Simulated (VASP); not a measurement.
Input of a VASP 6.6.1 run:

INCAR

```
PREC     = Accurate       # precision mode
ENCUT    = 520            # plane-wave cutoff, eV
EDIFF    = 1E-7           # SCF threshold, eV
ISMEAR   = 0              # smearing method
SIGMA    = 0.15           # smearing width, eV
LREAL    = False          # projectors in reciprocal space
LASPH    = True           # aspherical terms in the spheres
NELM     = 80             # most SCF steps
ALGO     = Fast           # electronic algorithm
ISIF     = 2              # what is computed and relaxed
LWAVE    = False          # write WAVECAR
LCHARG   = False          # write CHGCAR
GGA      = PS             # functional
NBANDS   = 18             # bands
```

The input KPOINTS:

```
Automatic mesh
0
Gamma
  24 24 12
```

POSCAR

```
Y
1.0
    3.6989080317      0.0000000000      0.0000000000
   -1.8494540158      3.2033483218      0.0000000000
    0.0000000000      0.0000000000      5.2837326165
Y
2
Direct
    0.3333333333      0.6666666667      0.2500000000
    0.6666666667      0.3333333333      0.7500000000
```

Potentials or basis: VASP PAW PBE potentials, release 64 (Y_sv).

The run is started by

```sh
$ cat potpaw_PBE.64/Y_sv/POTCAR > POTCAR
$ mpirun -np 1 vasp_std > vasp.out
```

Question: Predict the band gap on the k mesh.

Answer: Zero (bands 11 and 12 overlap by 2.22 eV).

Question: Predict the pressure.

Answer: 0.0 GPa.

Stress tensor (GPa, compression positive):
```
-1.69  0.00  0.00
 0.00 -1.69  0.00
 0.00  0.00  3.39
```

Caveat: the stress differs along the axes, from -2 to 3 GPa; the PAW data sets were made with another functional, which shifts forces and pressure a little.

Timing: the PBEsol single point behind this (2 atoms in its input) took 5.6 min (wall time) on one MPI rank of Intel Xeon 6975P-C (Granite Rapids). The host was shared with other jobs.
